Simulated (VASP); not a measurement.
Crystal: BaTe.

```
CELL_PARAMETERS angstrom
0.00000 3.91416 3.91416
3.91416 0.00000 3.91416
3.91416 3.91416 0.00000
ATOMIC_POSITIONS crystal
Ba 0.00000 0.00000 0.00000
Te 0.25000 0.25000 0.25000
```

Base run:

- Program: VASP 6.6.1
- Functional: PBE
- Potentials or basis: VASP PAW PBE potentials, release 64 (Ba_sv, Te)
- Cutoff: 520 eV
- k mesh: 4 × 4 × 4
- Occupations: gaussian, width 0.01 eV
- Spin: no spin polarisation

Its results: band gap on the k mesh 2.58 eV (least direct gap 2.92 eV); pressure 0.2 GPa.

**Question.** The run is repeated on the same cell with these changes: functional from PBE to HSE06. What comes out?

**Answer.** Band gap on the k mesh 3.29 eV (least direct gap 3.69 eV); pressure 0.0 GPa.

Caveats: the structure was generated, so it needn't be the stable form of BaTe; spin-orbit coupling is left out, which moves the levels of the heavy elements; the PAW data sets were made with another functional, which shifts forces and pressure a little (at least some runs).

A k mesh can miss the band edges.

Wall times with 2 atoms in the input: PBE single point, 20 s; HSE06 single point, 6.6 min. They ran on one MPI rank of Intel Xeon Platinum 8488C (Sapphire Rapids). Launch command: `mpirun -np 1 vasp_std > vasp.out`. This isn't a like-for-like benchmark. The hosts were shared, so the times are rough.
